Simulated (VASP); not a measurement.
# SnO in VASP: further runs

SnO is run at these levels: PBE; tasks: single point.

Everything below comes from runs of VASP 6.6.1. Logs are shortened: lines on timing, memory, paths and dates and some standing lists are left out, and cuts for length are marked.

## 1. The cell of the first run

The typed cell holds 8 atoms: a = 3.866 Å, b = 3.866 Å, c = 10.280 Å, α = 90.00°, β = 90.00°, γ = 90.05°.

## 2. Single point, PBE

File INCAR:

```
SYSTEM = SnO
  PREC = Accurate
  ENCUT = 520
  EDIFF = 1E-6
  ISMEAR = 0
  SIGMA = 0.1
  LREAL = .False.
  LASPH = .True.
  NELM = 100
  ALGO = Normal
  ISIF = 2
  LWAVE = .False.
  LCHARG = .True.
  GGA = PE
  LELF = .True.
  LVHAR = .True.
  NBANDS = 50
```

File KPOINTS:

```
regular mesh
0
Gamma
  4 4 2
  0 0 0
```

File POSCAR:

```
SnO
1.0
    2.7326493059     -2.7348919025      0.0000000000
    2.7326493059      2.7348919025      0.0000000000
    0.0000000000      0.0000000000     10.2803822463
Sn O
4 4
Direct
    0.0001325496     -0.0001325496      0.0085744868
   -0.0001325496      0.0001325496      0.5085744868
    0.4998559591      0.5001440409      0.7344290765
    0.5001440409      0.4998559591      0.2344290765
    0.4997086722      1.0002485129      0.6214982133
    0.5002913278     -0.0002485129      0.1214982133
   -0.0002485129      0.5002913278      0.6214982133
    1.0002485129      0.4997086722      0.1214982133
```

Potentials or basis: VASP PAW PBE potentials, release 64 (Sn_d, O).

Started as:

```bash
$ cat potpaw_PBE.64/Sn_d/POTCAR potpaw_PBE.64/O/POTCAR > POTCAR
$ mpirun -np 1 vasp_std > vasp.out
```

OUTCAR:

```text
SYSTEM = SnO
   PREC = Accurate
   ENCUT = 520
   EDIFF = 1E-6
   ISMEAR = 0
   LREAL = .False.
   LASPH = .True.
   NELM = 100
   ISIF = 2
   GGA = PE

 ion  position               nearest neighbor table
   1  0.000  1.000  0.009-   6 2.25   8 2.25   6 2.26   8 2.26   4 3.59   4 3.59   4 3.59   4 3.59

   2  1.000  0.000  0.509-   5 2.25   7 2.25   7 2.26   5 2.26   3 3.59   3 3.59   3 3.59   3 3.59

   3  0.500  0.500  0.734-   5 2.25   7 2.25   5 2.26   7 2.26   2 3.59   2 3.59   2 3.59   2 3.59

   4  0.500  0.500  0.234-   6 2.25   8 2.25   8 2.26   6 2.26   1 3.59   1 3.59   1 3.59   1 3.59

   5  0.500  0.000  0.621-   2 2.25   3 2.25   3 2.26   2 2.26
   6  0.500  1.000  0.121-   1 2.25   4 2.25   4 2.26   1 2.26
   7  1.000  0.500  0.621-   2 2.25   3 2.25   3 2.26   2 2.26
   8  0.000  0.500  0.121-   1 2.25   4 2.25   4 2.26   1 2.26

  LATTYP: Found a base centered orthorhombic cell.
 ALAT       =     5.4652986118
 B/A-ratio  =     1.0008206675
 C/A-ratio  =     1.8810284628

  Lattice vectors:

 A1 = (   2.7326493059,  -2.7348919025,   0.0000000000)
 A2 = (   2.7326493059,   2.7348919025,   0.0000000000)
 A3 = (   0.0000000000,   0.0000000000,  10.2803822463)

Analysis of symmetry for initial positions (statically):
=====================================================================
 Subroutine PRICEL returns:
 Original cell was already a primitive cell.

 Routine SETGRP: Setting up the symmetry group for a
 base centered orthorhombic supercell.

 Subroutine GETGRP returns: Found  4 space group operations
 (whereof  2 operations were pure point group operations)
 out of a pool of  8 trial point group operations.

The static configuration has the point symmetry C_1h.
 The point group associated with its full space group is C_2v.

Analysis of symmetry for dynamics (positions and initial velocities):
=====================================================================
 Subroutine PRICEL returns:
 Original cell was already a primitive cell.

 Routine SETGRP: Setting up the symmetry group for a
 base centered orthorhombic supercell.

 Subroutine GETGRP returns: Found  4 space group operations
 (whereof  2 operations were pure point group operations)
 out of a pool of  8 trial point group operations.

The dynamic configuration has the point symmetry C_1h.
 The point group associated with its full space group is C_2v.

[... 102 lines left out ...]
   NSW    =      0    number of steps for IOM
   IBRION =     -1    ionic relax: 0-MD 1-quasi-New 2-CG
   NFREE  =      0    steps in history (QN), initial steepest desc. (CG)
   ISIF   =      2    stress and relaxation
   ISYM   =      2    0-nonsym 1-usesym 2-fastsym
   POTIM  = 0.5000    time-step for ionic-motion
   TEBEG  =    0.0;   TEEND  =   0.0 temperature during run
   PSTRESS=    0.0 pullay stress
   NELECT =      80.0000    total number of electrons
   NUPDOWN=      -1.0000    fix difference up-down
   EMIN   =  10.00;   EMAX   =-10.00  energy-range for DOS
   EFERMI =   0.00;   METHOD = LEGACY
   ISMEAR =     0;   SIGMA  =   0.10  broadening in eV -4-tet -1-fermi 0-gaus
   EFERMI_NEDOS =   21; number of points for ismear=-14 and -15
   IALGO  =     38    algorithm
   IMIX   =      4    mixing-type and parameters
     AMIX     =   0.40;   BMIX     =  1.00
     AMIX_MAG =   1.60;   BMIX_MAG =  1.00
  volume/ion in A,a.u.               =      19.21       129.62
  Fermi-wavevector in a.u.,A,eV,Ry     =   1.316994  2.488757 23.598932  1.734473
  Thomas-Fermi vector in A             =   2.447066
   LORBIT       =      0    0 simple, 1 ext, 2 COOP (PROOUT), +10 PAW based schemes
   GGA     = PE    functional components
   LHFCALC =     F    Hartree Fock is set to
   AEXX    =    0.0000 exact exchange contribution
   IVDW    =     0    specifies the selected vdW correction
   LEPSILON=     F    determine dielectric tensor
   LRPA    =     F    only Hartree local field effects (RPA)
 non-spin polarized calculation
 Gauss-broadening in eV      SIGMA  =   0.10
  energy-cutoff  :      520.00
  volume of cell :      153.66
 maximum number of plane-waves:      4164
 NGX is ok and might be reduce to    30

 number of electron      79.9999993 magnetization

 Free energy of the ion-electron system (eV)
  ---------------------------------------------------
  ext. energy  EPLUGINS =         0.00000000
  ---------------------------------------------------
  free energy    TOTEN  =       -45.43746443 eV

  energy without entropy =      -45.43746365  energy(sigma->0) =      -45.43746404

 E-fermi :   6.2820     XC(G=0):  -9.7410

 val. band max:        5.9916203984   @ k =   0.0000   0.0000   0.0000
 cond. band min:       6.5826939128   @ k =   0.5000   0.5000   0.0000
 fundamental gap:      0.5910735145
 Fermi energy:         6.2819949043

 k-point     1 :       0.0000    0.0000    0.0000
  band No.  band energies     occupation
      1     -15.7320      2.00000
      2     -15.7243      2.00000
      3     -15.3783      2.00000
      4     -15.3706      2.00000
      5     -15.3622      2.00000
      6     -15.3616      2.00000
[... 731 lines left out ...]
     49      11.3447      0.00000
     50      11.3459      0.00000

------------------------ aborting loop because EDIFF is reached ----------------------------------------

  FORCE on cell =-STRESS in cart. coord.  units (eV):
  Direction    XX          YY          ZZ          XY          YZ          ZX
  --------------------------------------------------------------------------------------
  -------------------------------------------------------------------------------------
  Total        0.2669308      0.1523256      0.0860877      0.0000000      0.0000000      0.0000000
  in kB        2.7832093      1.5882551      0.8976118      0.0000000      0.0000000      0.0000000
  external PRESSURE =       1.7563587 kB  Pullay stress =       0.0000000 kB

 VOLUME and BASIS-vectors are now :
 -----------------------------------------------------------------------------
  energy-cutoff  :      520.00
  volume of cell :      153.66
      direct lattice vectors                 reciprocal lattice vectors
     2.732649306 -2.734891902  0.000000000     0.182972619 -0.182822582  0.000000000
     2.732649306  2.734891902  0.000000000     0.182972619  0.182822582  0.000000000
     0.000000000  0.000000000 10.280382246     0.000000000  0.000000000  0.097272648

 POSITION                                       TOTAL-FORCE (eV/Angst)
 -----------------------------------------------------------------------------------
      2.73265      2.73417      0.08815         0.000000     -0.002215     -0.081760
      2.73265     -2.73417      5.22834         0.000000      0.002215     -0.081760
      2.73265      0.00079      7.55021         0.000000      0.001623      0.081351
      2.73265     -0.00079      2.41002         0.000000     -0.001623      0.081351
      1.36621     -1.36597      6.38924         0.001253     -0.002622      0.000204
      4.09909      1.36597      1.24905        -0.001253      0.002622      0.000204
      4.09909     -1.36597      6.38924        -0.001253     -0.002622      0.000204
      1.36621      1.36597      1.24905         0.001253      0.002622      0.000204
 -----------------------------------------------------------------------------------
    total drift:                                0.000000     -0.000000      0.000161

  FREE ENERGIE OF THE ION-ELECTRON SYSTEM (eV)
  ---------------------------------------------------
  free  energy   TOTEN  =       -45.4374644328 eV

  energy  without entropy=      -45.4374636513  energy(sigma->0) =      -45.43746404
```

Wall time 3.7 min (1 thread of Oxide Virtual Turin-like, shared host); peak memory 0.26 GiB.

Results:

| Item | Value |
| --- | --- |
| Free energy | -45.4375 eV |
| Pressure | 0.2 GPa |
| Largest force | 0.082 eV/Å |
| Band gap on the k mesh | 0.59 eV |

Forces on the atoms (eV/Å):
```
Sn   0.000 -0.002 -0.082
Sn   0.000  0.002 -0.082
Sn   0.000  0.002  0.081
Sn   0.000 -0.002  0.081
O    0.001 -0.003  0.000
O   -0.001  0.003  0.000
O   -0.001 -0.003  0.000
O    0.001  0.003  0.000
```

Levels at points of the mesh, in eV from the valence-band top:
```csv
k point,band 36,band 37,band 38,band 39,band 40,band 41,band 42,band 43,band 44,band 45
"(0.00, 0.00, 0.00)",-2.87,-2.87,-2.85,-1.94,0.00,1.74,1.88,3.40,3.41,3.79
"(0.50, 0.00, 0.00)",-4.43,-2.29,-2.29,-1.52,-1.52,2.43,2.43,2.99,2.99,5.62
"(0.50, 0.50, 0.00)",-2.22,-2.22,-2.22,-1.73,-1.73,0.59,0.59,2.66,2.66,3.65
"(0.00, 0.00, 0.50)",-2.87,-2.86,-2.86,-0.71,-0.71,1.69,1.69,3.89,3.89,3.90
"(0.50, 0.00, 0.50)",-4.44,-1.89,-1.89,-1.89,-1.89,2.70,2.70,2.70,2.70,5.79
"(0.50, 0.50, 0.50)",-2.22,-2.03,-2.03,-2.02,-2.02,1.31,1.31,1.31,1.31,5.08
```

Caveat: semilocal functionals underestimate gaps, and a narrow one can read as zero; spin-orbit coupling is left out, which moves the levels of the heavy elements.

## 3. Single point, PBE

File INCAR:

```
SYSTEM = SnO
PREC = Accurate
ENCUT = 520
EDIFF = 1E-6
ISMEAR = 0
SIGMA = 0.02
LREAL = .FALSE.
LASPH = .TRUE.
NELM = 60
ALGO = Normal
ISIF = 2
LWAVE = .FALSE.
LCHARG = .TRUE.
GGA = PE
LELF = .TRUE.
LVHAR = .TRUE.
NBANDS = 28
```

File KPOINTS:

```
Automatic mesh
0
G
  10 10 8
  0 0 0
```

File POSCAR:

```
SnO
1.0
    3.8678729361      0.0000000000      0.0000000000
    0.0000000000      3.8678729361      0.0000000000
    0.0000000000      0.0000000000      5.0775037513
Sn O
2 2
Direct
    0.5000000000      0.0000000000      0.7716521254
    0.0000000000      0.5000000000      0.2283478746
    0.0000000000      0.0000000000      0.0000000000
    0.5000000000      0.5000000000      0.0000000000
```

Potentials or basis: VASP PAW PBE potentials, release 64 (Sn_d, O).

Started as:

```bash
$ cat potpaw_PBE.64/Sn_d/POTCAR potpaw_PBE.64/O/POTCAR > POTCAR
$ mpirun -np 1 vasp_std > vasp.out
```

Wall time 5.1 min (1 thread of Oxide Virtual Turin-like, shared host); peak memory 0.28 GiB.

It converged, with:

```yaml
Free_energy: -22.7260 eV
Pressure: 0.2 GPa
Largest_force: 0.077 eV/Å
Band_gap_on_the_k_mesh: 0.52 eV (least direct gap 1.90 eV)
```

Forces on the atoms (eV/Å):
```
Sn   0.000  0.000 -0.077
Sn   0.000  0.000  0.077
O    0.000  0.000  0.000
O    0.000  0.000  0.000
```

Levels at points of the mesh, in eV from the valence-band top:
```csv
k point,band 16,band 17,band 18,band 19,band 20,band 21,band 22,band 23,band 24,band 25
"(0.00, 0.00, 0.00)",-5.82,-3.15,-2.88,-2.88,0.00,1.90,4.05,4.93,4.93,5.51
"(0.50, 0.00, 0.00)",-4.62,-4.47,-4.47,-2.33,-2.33,3.03,3.03,5.67,5.67,5.94
"(0.50, 0.50, 0.00)",-4.75,-2.24,-2.24,-1.74,-1.74,0.52,0.52,4.56,4.56,6.78
"(0.00, 0.00, 0.50)",-3.42,-3.20,-2.89,-2.89,-1.94,1.72,3.32,3.32,3.76,7.68
"(0.50, 0.00, 0.50)",-5.00,-4.44,-4.44,-1.53,-1.53,2.47,2.47,5.57,5.57,6.36
"(0.50, 0.50, 0.50)",-5.07,-2.34,-2.34,-2.24,-2.24,2.62,2.62,3.73,3.73,5.51
```

Caveat: semilocal functionals underestimate gaps, and a narrow one can read as zero; spin-orbit coupling is left out, which moves the levels of the heavy elements.
